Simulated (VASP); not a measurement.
A run of VASP 6.6.1 is set up as follows.

INCAR

```
SYSTEM = Mn
ALGO = Normal ; EDIFF = 1E-6
ENCUT = 520 ; GGA = PE
ISIF = 2 ; ISMEAR = -1
LASPH = .True. ; LCHARG = .True.
LELF = .True. ; LREAL = .False.
LVHAR = .True. ; LWAVE = .False.
NBANDS = 20 ; NELM = 60
PREC = Accurate ; SIGMA = 0.05
```

The input KPOINTS:

```
k-points
0
Gamma
  17 17 9
  0 0 0
```

Contents of POSCAR:

```
Mn
1.0
    2.3787715681      0.0000000000      0.0000000000
   -1.1893857841      2.0600766078      0.0000000000
    0.0000000000      0.0000000000      3.8450316612
Mn
2
Direct
    0.3333333333      0.6666666667      0.2500000000
    0.6666666667      0.3333333333      0.7500000000
```

Potentials or basis: VASP PAW PBE potentials, release 64 (Mn_pv).

Command:

```sh
$ cat potpaw_PBE.64/Mn_pv/POTCAR > POTCAR
$ mpirun -np 1 vasp_std > vasp.out
```

Problem. What does it give for the band gap on the k mesh?

Solution. Zero (bands 13 and 14 overlap by 2.36 eV).

Problem. What does it give for the pressure?

Solution. 47.5 GPa.

Stress tensor (GPa, compression positive):
```
47.60  0.00  0.00
 0.00 47.60  0.00
 0.00  0.00 47.44
```

Caveat: the cell stands under pressure; the run has no spin polarisation. Spin polarisation is off, so any magnetic state and its effect on volume and gap are missing.

Cost: the PBE single point behind this (2 atoms in its input) took 43 s of wall time on one MPI rank of AMD EPYC 7R13 (Zen 3). The host was shared, so the time is rough.
